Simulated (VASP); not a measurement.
# Be2S (Pnma) in VASP: settings compared, part 2 of 2

VASP 6.6.1. Earlier steps stand in the parts before.

## 3. Single point, PBEsol

This run uses another cell than the first one, of 15.05 Å³/atom.

INCAR reads:

```
PREC = Accurate
ENCUT = 600
EDIFF = 1E-6
ISMEAR = 0
SIGMA = 0.1
LREAL = F
LASPH = T
NELM = 120
ALGO = Normal
ISIF = 2
LWAVE = F
LCHARG = T
GGA = PS
LELF = T
LVHAR = T
NBANDS = 32
GGA_COMPAT = F
```

KPOINTS reads:

```
regular mesh
0
Gamma
  10 10 2
```

POSCAR reads:

```
Be2S
1.0
    3.3290851945      0.0000000000      0.0000000000
    0.0000000000      3.2379229622      0.0000000000
    0.0000000000      0.0000000000     16.7565896790
Be S
8 4
Direct
    0.2348484583      0.7500000000      0.1909314560
    0.2651515417      0.2500000000      0.6909314560
    0.7651439955      0.7500000000      0.7030842403
    0.7348560045      0.2500000000      0.2030842403
    0.7348484583      0.7500000000      0.3090685440
    0.7651515417      0.2500000000      0.8090685440
    0.2348560045      0.2500000000      0.2969157597
    0.2651439955      0.7500000000      0.7969157597
    0.2651525654      0.2500000000      0.8816437912
    0.2348474346      0.7500000000      0.3816437912
    0.7651525654      0.2500000000      0.6183562088
    0.7348474346      0.7500000000      0.1183562088
```

Potentials or basis: VASP PAW PBE potentials, release 64 (Be, S).

On the command line:

```sh
cat potpaw_PBE.64/Be/POTCAR potpaw_PBE.64/S/POTCAR > POTCAR
mpirun -np 1 vasp_std > vasp.out
```

OUTCAR:

```text
PREC = Accurate
   ENCUT = 600
   EDIFF = 1E-6
   ISMEAR = 0
   LREAL = F
   LASPH = T
   NELM = 120
   ISIF = 2
   GGA = PS

 ion  position               nearest neighbor table
   1  0.235  0.750  0.191-  12 2.06  12 2.06   4 2.33   4 2.33   4 2.33   4 2.33
   2  0.265  0.250  0.691-  11 2.06  11 2.06   3 2.33   3 2.33   3 2.33   3 2.33
   3  0.765  0.750  0.703-  11 2.15  11 2.15   8 2.29   8 2.29   2 2.33   2 2.33   2 2.33   2 2.33

   4  0.735  0.250  0.203-  12 2.15  12 2.15   7 2.29   7 2.29   1 2.33   1 2.33   1 2.33   1 2.33
[... 7 lines left out ...]
   9  0.265  0.250  0.882-   6 2.06   6 2.06   8 2.15   8 2.15
  10  0.235  0.750  0.382-   5 2.06   5 2.06   7 2.15   7 2.15
  11  0.765  0.250  0.618-   2 2.06   2 2.06   3 2.15   3 2.15
  12  0.735  0.750  0.118-   1 2.06   1 2.06   4 2.15   4 2.15

  LATTYP: Found a simple orthorhombic cell.
 ALAT       =     3.2379229622
 B/A-ratio  =     1.0281545402
 C/A-ratio  =     5.1751044959

  Lattice vectors:

 A1 = (   0.0000000000,  -3.2379229622,   0.0000000000)
 A2 = (   3.3290851945,   0.0000000000,   0.0000000000)
 A3 = (   0.0000000000,   0.0000000000,  16.7565896790)

Analysis of symmetry for initial positions (statically):
=====================================================================
 Subroutine PRICEL returns:
 Original cell was already a primitive cell.

 Routine SETGRP: Setting up the symmetry group for a
 simple orthorhombic supercell.

 Subroutine GETGRP returns: Found  8 space group operations
 (whereof  2 operations were pure point group operations)
 out of a pool of  8 trial point group operations.

The static configuration has the point symmetry S_2 .
 The point group associated with its full space group is D_2h.

Analysis of symmetry for dynamics (positions and initial velocities):
[... 154 lines left out ...]
  Fermi-wavevector in a.u.,A,eV,Ry     =   0.990457  1.871693 13.347396  0.981006
  Thomas-Fermi vector in A             =   2.122129
   LORBIT       =      0    0 simple, 1 ext, 2 COOP (PROOUT), +10 PAW based schemes
   GGA     = PS    functional components
   LHFCALC =     F    Hartree Fock is set to
   AEXX    =    0.0000 exact exchange contribution
   IVDW    =     0    specifies the selected vdW correction
   LEPSILON=     F    determine dielectric tensor
   LRPA    =     F    only Hartree local field effects (RPA)
 non-spin polarized calculation
 Gauss-broadening in eV      SIGMA  =   0.10
  energy-cutoff  :      600.00
  volume of cell :      180.62
 maximum number of plane-waves:      6083
 NGX is ok and might be reduce to    28

 number of electron      39.9999998 magnetization

 Free energy of the ion-electron system (eV)
  ---------------------------------------------------
  ext. energy  EPLUGINS =         0.00000000
  ---------------------------------------------------
  free energy    TOTEN  =       -53.65868241 eV

  energy without entropy =      -53.65148180  energy(sigma->0) =      -53.65508210

 E-fermi :   3.8330     XC(G=0):  -8.7765

 val. band max:        3.8100138939   @ k =   0.3000   0.4000   0.0000
 cond. band min:       3.8376497122   @ k =   0.2000   0.3000   0.0000
 fundamental gap:      0.0276358183
 Fermi energy:         3.8330224778

 k-point     1 :       0.0000    0.0000    0.0000
  band No.  band energies     occupation
      1     -10.9467      2.00000
      2     -10.9174      2.00000
      3     -10.7409      2.00000
      4     -10.7068      2.00000
      5      -4.4217      2.00000
      6      -4.3404      2.00000
[... 829 lines left out ...]
     31       9.8322      0.00000
     32       9.8322      0.00000

 [... further k-points ...]
[... 5 lines left out ...]
  --------------------------------------------------------------------------------------
  -------------------------------------------------------------------------------------
  Total       -1.3922111     -1.6486005     -0.8746613      0.0000000      0.0000000      0.0000000
  in kB      -12.3491941    -14.6234201     -7.7584230      0.0000000      0.0000000      0.0000000
  external PRESSURE =     -11.5770124 kB  Pullay stress =       0.0000000 kB

 VOLUME and BASIS-vectors are now :
 -----------------------------------------------------------------------------
  energy-cutoff  :      600.00
  volume of cell :      180.62
      direct lattice vectors                 reciprocal lattice vectors
     3.329085195  0.000000000  0.000000000     0.300382820  0.000000000  0.000000000
     0.000000000  3.237922962  0.000000000     0.000000000  0.308839961  0.000000000
     0.000000000  0.000000000 16.756589679     0.000000000  0.000000000  0.059678014

 POSITION                                       TOTAL-FORCE (eV/Angst)
 -----------------------------------------------------------------------------------
      0.78183      2.42844      3.19936         0.000134      0.000000     -0.003815
      0.88271      0.80948     11.57765        -0.000134     -0.000000     -0.003815
      2.54723      2.42844     11.78129        -0.000027      0.000000     -0.048570
      2.44640      0.80948      3.40300         0.000027     -0.000000     -0.048570
      2.44637      2.42844      5.17893         0.000134      0.000000      0.003815
      2.54725      0.80948     13.55723        -0.000134      0.000000      0.003815
      0.78186      0.80948      4.97530         0.000027     -0.000000      0.048570
      0.88269      2.42844     13.35359        -0.000027      0.000000      0.048570
      0.88272      0.80948     14.77334         0.000090      0.000000     -0.084090
      0.78183      2.42844      6.39505        -0.000090      0.000000     -0.084090
      2.54726      0.80948     10.36154         0.000090      0.000000      0.084090
      2.44637      2.42844      1.98325        -0.000090      0.000000      0.084090
 -----------------------------------------------------------------------------------
    total drift:                                0.000000     -0.000000      0.000000

  FREE ENERGIE OF THE ION-ELECTRON SYSTEM (eV)
  ---------------------------------------------------
  free  energy   TOTEN  =       -53.6586824094 eV

  energy  without entropy=      -53.6514817972  energy(sigma->0) =      -53.65508210
```

stdout:

```text
POSCAR found type information on POSCAR BeS
 POSCAR found :  2 types and      12 ions
 scaLAPACK will be used
 -----------------------------------------------------------------------------
|                                                                             |
|                                                                             |
|     You enforced a specific xc type in the INCAR file but a different       |
|     I HOPE YOU KNOW WHAT YOU ARE DOING!                                     |
|                                                                             |
 -----------------------------------------------------------------------------

 LDA part: xc-table for (Slater+PW92), standard interpolation
 POSCAR, INCAR and KPOINTS ok, starting setup
 FFT: planning ... GRIDC
 FFT: planning ... GRID_SOFT
 FFT: planning ... GRID
 WAVECAR not read
 entering main loop
```

It took 15 min on 1 thread of Oxide Virtual Turin-like, shared host; peak memory 0.53 GiB.

Results:

| Item | Value |
| --- | --- |
| Free energy | -53.6587 eV |
| Pressure | -1.2 GPa |
| Largest force | 0.084 eV/Å |
| Band gap on the k mesh | zero (bands 20 and 21 overlap by 2.32 eV) |

Forces on the atoms (eV/Å):
```
Be   0.000  0.000 -0.004
Be   0.000  0.000 -0.004
Be   0.000  0.000 -0.049
Be   0.000  0.000 -0.049
Be   0.000  0.000  0.004
Be   0.000  0.000  0.004
Be   0.000  0.000  0.049
Be   0.000  0.000  0.049
S    0.000  0.000 -0.084
S    0.000  0.000 -0.084
S    0.000  0.000  0.084
S    0.000  0.000  0.084
```

Stress tensor (GPa, compression positive):
```
-1.23  0.00  0.00
 0.00 -1.46  0.00
 0.00  0.00 -0.78
```

Levels at points of the mesh, in eV from the Fermi level:
```tsv
k point	band 17	band 18	band 19	band 20	band 21	band 22	band 23	band 24
(0.00, 0.00, 0.00)	-2.40	-2.23	1.69	1.84	2.11	2.15	2.59	2.60
(0.50, 0.00, 0.00)	-1.83	-1.83	-1.83	-1.83	3.70	3.70	3.71	3.71
(0.00, 0.50, 0.00)	-2.41	-2.41	-0.56	-0.56	1.66	1.66	2.53	2.53
(0.50, 0.50, 0.00)	-3.86	-3.86	-3.86	-3.86	0.59	0.59	0.59	0.59
(0.00, 0.00, 0.50)	-2.41	-2.41	1.78	1.78	2.13	2.13	2.61	2.61
(0.50, 0.00, 0.50)	-1.83	-1.83	-1.83	-1.83	3.70	3.70	3.70	3.70
(0.00, 0.50, 0.50)	-2.41	-2.41	-0.57	-0.57	1.68	1.68	2.53	2.53
(0.50, 0.50, 0.50)	-3.86	-3.86	-3.86	-3.86	0.59	0.59	0.59	0.59
```

Caveat: the PAW data sets were made with another functional, which shifts forces and pressure a little; this functional lacks dispersion, which binds layers or chains, so the pressure and a relaxed spacing across them are unreliable.

## 4. Single point, PBE (15.50 Å³/atom)

This run uses another cell than the first one, of 15.50 Å³/atom.

INCAR reads:

```
  PREC = Accurate
  ENCUT = 600
  EDIFF = 1E-6
  ISMEAR = 0
  SIGMA = 0.1
  LREAL = False
  LASPH = True
  NELM = 120
  ALGO = Normal
  ISIF = 2
  LWAVE = False
  LCHARG = True
  GGA = PE
  LELF = True
  LVHAR = True
  NBANDS = 32
  GGA_COMPAT = False
```

KPOINTS reads:

```
Automatic mesh
0
Gamma
  10 10 2
```

POSCAR reads:

```
Be2S
1.0
    3.3298914092      0.0000000000      0.0000000000
    0.0000000000      3.2389353844      0.0000000000
    0.0000000000      0.0000000000     17.2497150678
Be S
8 4
Direct
    0.2352511205      0.7500000000      0.1926281195
    0.2647488795      0.2500000000      0.6926281195
    0.7647447969      0.7500000000      0.7044040423
    0.7352552031      0.2500000000      0.2044040423
    0.7352511205      0.7500000000      0.3073718805
    0.7647488795      0.2500000000      0.8073718805
    0.2352552031      0.2500000000      0.2955959577
    0.2647447969      0.7500000000      0.7955959577
    0.2647503070      0.2500000000      0.8778753096
    0.2352496930      0.7500000000      0.3778753096
    0.7647503070      0.2500000000      0.6221246904
    0.7352496930      0.7500000000      0.1221246904
```

On the command line:

```sh
cat potpaw_PBE.64/Be/POTCAR potpaw_PBE.64/S/POTCAR > POTCAR
mpirun -np 1 vasp_std > vasp.out
```

It took 14 min on 1 thread of Oxide Virtual Turin-like, shared host; peak memory 0.54 GiB.

Results (log left out):

```yaml
Free_energy: -50.6648 eV
Pressure: -0.1 GPa
Largest_force: 0.005 eV/Å
Band_gap_on_the_k_mesh: zero (bands 20 and 21 overlap by 2.33 eV)
```

Forces on the atoms (eV/Å):
```
Be   0.000  0.000  0.000
Be   0.000  0.000  0.000
Be   0.000  0.000 -0.002
Be   0.000  0.000 -0.002
Be   0.000  0.000  0.000
Be   0.000  0.000  0.000
Be   0.000  0.000  0.002
Be   0.000  0.000  0.002
S    0.000  0.000  0.005
S    0.000  0.000  0.005
S    0.000  0.000 -0.005
S    0.000  0.000 -0.005
```

Levels at points of the mesh, in eV from the Fermi level:
```csv
k point,band 16,band 17,band 18,band 19,band 20,band 21,band 22,band 23,band 24,band 25
"(0.00, 0.00, 0.00)",-2.42,-2.41,-2.30,1.76,1.89,2.11,2.14,2.61,2.64,2.68
"(0.50, 0.00, 0.00)",-2.37,-1.84,-1.84,-1.84,-1.84,3.71,3.71,3.72,3.72,3.88
"(0.00, 0.50, 0.00)",-2.74,-2.42,-2.42,-0.56,-0.56,1.69,1.69,2.55,2.55,4.68
"(0.50, 0.50, 0.00)",-4.65,-3.84,-3.84,-3.84,-3.84,0.59,0.59,0.59,0.59,2.93
"(0.00, 0.00, 0.50)",-2.51,-2.41,-2.41,1.83,1.83,2.13,2.13,2.62,2.62,2.69
"(0.50, 0.00, 0.50)",-2.43,-1.84,-1.84,-1.84,-1.84,3.71,3.71,3.71,3.71,4.13
"(0.00, 0.50, 0.50)",-2.74,-2.42,-2.42,-0.56,-0.56,1.70,1.70,2.55,2.55,4.67
"(0.50, 0.50, 0.50)",-4.65,-3.84,-3.84,-3.84,-3.84,0.59,0.59,0.59,0.59,2.93
```

Caveat: this functional lacks dispersion, which binds layers or chains, so the pressure and a relaxed spacing across them are unreliable.

## 5. Overview

| level | cell | gap on the mesh (eV) | pressure (GPa) | largest force (eV/Å) |
| --- | --- | --- | --- | --- |
| PBE | a = 3.328, b = 3.236, c = 16.268 Å, 12 atoms, atomic positions A | none | 0.1 | 0.01 |
| PBEsol | a = 3.329, b = 3.238, c = 16.757 Å, 12 atoms, atomic positions B | none | -1.2 | 0.08 |
| PBE | a = 3.330, b = 3.239, c = 17.250 Å, 12 atoms, atomic positions C | none | -0.1 | - |

Alike in all rows: task single point; potentials or basis VASP PAW PBE potentials, release 64 (Be, S); no spin polarisation; k mesh 10 × 10 × 2; cutoff (eV) 600; smearing gaussian 0.1 eV.

Caveats: this functional lacks dispersion, which binds layers or chains, so the pressure and a relaxed spacing across them are unreliable; the PAW data sets were made with another functional, which shifts forces and pressure a little (at least some runs).

Total energies depend on the potentials used, so only differences within one code and one set of settings carry meaning.

The gap in the log of VASP goes by the Fermi energy; the results here count the filled bands.